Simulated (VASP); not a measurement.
Si29Sn3:

```
CELL_PARAMETERS angstrom
11.06479 0.00000 0.00000
0.00000 11.06479 0.00000
0.00000 0.00000 11.06479
ATOMIC_POSITIONS crystal
Si 0.00051 0.99980 0.00059
Si 0.00256 0.00098 0.50179
Si 0.00003 0.49936 0.99983
Si 0.00176 0.50054 0.50385
Si 0.49976 0.99975 0.99866
Si 0.50492 0.49775 0.99999
Si 0.49791 0.49939 0.50225
Si 0.12614 0.12522 0.12632
Si 0.12413 0.12453 0.62499
Si 0.12220 0.62720 0.62823
Si 0.62652 0.12572 0.12325
Si 0.62212 0.62582 0.12339
Si 0.62460 0.62589 0.62616
Si 0.25195 0.25119 0.00084
Si 0.25048 0.25009 0.50065
Si 0.24818 0.75010 0.00163
Si 0.25175 0.74930 0.50293
Si 0.74887 0.25084 0.99874
Si 0.75126 0.24637 0.50143
Si 0.74732 0.74827 0.00111
Si 0.75086 0.74913 0.49634
Si 0.37598 0.37359 0.12519
Si 0.37310 0.37151 0.62674
Si 0.37474 0.87626 0.12456
Si 0.37460 0.87239 0.62589
Si 0.87349 0.37323 0.12624
Si 0.87614 0.37278 0.62633
Si 0.87516 0.87710 0.12713
Si 0.87324 0.87200 0.62477
Si 0.25203 0.00125 0.25237
Si 0.24939 0.00280 0.74952
Si 0.24795 0.49526 0.25234
Si 0.25249 0.50068 0.75408
Si 0.75138 0.99813 0.25390
Si 0.74690 0.00193 0.75326
Si 0.74670 0.50159 0.25078
Si 0.75031 0.49971 0.75203
Si 0.37359 0.62275 0.37313
Si 0.37648 0.62159 0.87637
Si 0.87512 0.12659 0.37653
Si 0.87666 0.12741 0.87420
Si 0.87529 0.62545 0.37267
Si 0.87380 0.62201 0.87392
Si 0.99759 0.24983 0.25066
Si 0.99735 0.24723 0.74814
Si 0.99885 0.75380 0.25222
Si 0.00122 0.75237 0.75079
Si 0.49880 0.24891 0.25119
Si 0.50146 0.24980 0.75036
Si 0.50105 0.75077 0.25060
Si 0.50016 0.75133 0.74811
Si 0.12370 0.37365 0.37375
Si 0.12436 0.37430 0.87366
Si 0.12419 0.87726 0.37656
Si 0.12897 0.87533 0.87389
Si 0.62235 0.37433 0.37590
Si 0.62491 0.37444 0.87691
Si 0.62630 0.87648 0.87429
Sn 0.50077 0.99817 0.49871
Sn 0.12607 0.62247 0.12056
Sn 0.62472 0.12308 0.62564
Sn 0.37858 0.12757 0.37556
Sn 0.37271 0.12392 0.87593
Sn 0.62767 0.87721 0.37108
```

```yaml
Program: VASP 6.6.1
Task: relaxation of volume and atoms at fixed shape
Functional: PBEsol
Potentials_or_basis: VASP PAW PBE potentials, release 64 (Si, Sn_d)
Cutoff: 600 eV
k_mesh: 1 × 1 × 1, shifted
Occupations: fermi-dirac, width 0.05 eV
Spin: no spin polarisation
```

At the start: pressure 1.8 GPa; volume 21.17 Å³/atom.

Q: Where does the relaxation end?

A: Over 16 steps the energy falls by 86.2 meV/atom and the volume is 21.25 Å³/atom (+0.4 %); space group P1 (No. 1, to 0.1 Å) before and after.

Step by step:
```tsv
step	energy change (eV)	largest force (eV/Å)	pressure (GPa)	volume (Å³)
1	0.0000	3.7074	1.84	1354.66
2	-4.1232	2.1935	-2.18	1402.87
3	-4.1564	2.2632	-2.51	1408.07
4	-5.2135	0.6340	0.74	1349.80
5	-5.2136	0.6350	0.76	1349.40
6	-5.4387	0.2672	0.09	1358.65
7	-5.4554	0.2533	-0.14	1361.98
8	-5.4936	0.1108	0.01	1359.62
9	-5.4966	0.1110	0.07	1358.75
10	-5.5066	0.0689	-0.03	1360.20
11	-5.5081	0.0639	-0.08	1361.06
12	-5.5116	0.0403	0.06	1358.82
13	-5.5116	0.0394	0.08	1358.55
14	-5.5132	0.0329	-0.03	1360.31
15	-5.5132	0.0328	-0.03	1360.30
16	-5.5140	0.0267	0.00	1359.85
```

Final structure:
```
Si Sn
1.0
    11.07891    0.00000    0.00000
     0.00000   11.07891    0.00000
     0.00000    0.00000   11.07891
Si Sn
58 6
Direct
  0.00199 0.00036 0.99954
  0.99866 0.00094 0.50026
  0.98966 0.49262 0.99206
  0.00128 0.50107 0.50051
  0.51024 0.99243 0.00913
  0.50014 0.50095 0.99970
  0.50110 0.50123 0.50016
  0.11965 0.12490 0.12503
  0.11971 0.12435 0.62530
  0.12311 0.62325 0.62598
  0.63077 0.12750 0.12196
  0.62424 0.62158 0.12243
  0.62494 0.62226 0.62741
  0.24043 0.25829 0.01011
  0.23855 0.26002 0.51122
  0.25784 0.75746 0.98873
  0.24529 0.74403 0.49971
  0.75031 0.24982 0.99688
  0.76185 0.26107 0.49008
  0.75103 0.74735 0.00219
  0.76019 0.73839 0.51072
  0.37772 0.37797 0.12500
  0.37179 0.38355 0.62600
  0.37487 0.87238 0.12232
  0.36072 0.85711 0.63661
  0.87208 0.37276 0.12495
  0.87845 0.37818 0.62460
  0.87692 0.87784 0.12240
  0.88011 0.87189 0.62846
  0.23855 0.99112 0.23933
  0.23777 0.99188 0.74386
  0.25744 0.49055 0.26065
  0.24805 0.50268 0.75250
  0.76170 0.01087 0.24031
  0.76196 0.99039 0.76260
  0.75109 0.50291 0.24932
  0.74973 0.50006 0.74980
  0.37451 0.62173 0.37788
  0.37778 0.62364 0.87437
  0.88025 0.12801 0.37294
  0.87884 0.12395 0.87849
  0.87622 0.62221 0.37854
  0.87193 0.62433 0.87315
  0.00115 0.25128 0.25038
  0.99874 0.24812 0.75019
  0.99047 0.75745 0.25928
  0.00085 0.74697 0.75200
  0.51117 0.25943 0.23944
  0.49895 0.27097 0.75344
  0.49000 0.73645 0.23967
  0.50125 0.74553 0.75298
  0.12203 0.37555 0.37886
  0.12162 0.37451 0.87389
  0.12216 0.87489 0.37774
  0.12150 0.87466 0.87378
  0.62810 0.38037 0.37247
  0.62710 0.38116 0.87811
  0.62790 0.86955 0.87870
  0.49134 0.98994 0.50916
  0.12529 0.62476 0.12527
  0.63858 0.13542 0.63564
  0.36314 0.13638 0.36466
  0.37268 0.12428 0.87765
  0.63661 0.86193 0.36291
```

Caveat: the k points lie up to 0.57 Å⁻¹ apart in the final cell; the PAW data sets were made with another functional, which shifts forces and pressure a little.

Run time: the PBEsol cell relaxation behind this (64 atoms in its input) needed 15 min (wall time) on 4 MPI ranks of AMD EPYC 9R45 (Zen 5). The command was `mpirun -np 4 vasp_std > vasp.out`. The host was shared, so the time is rough.
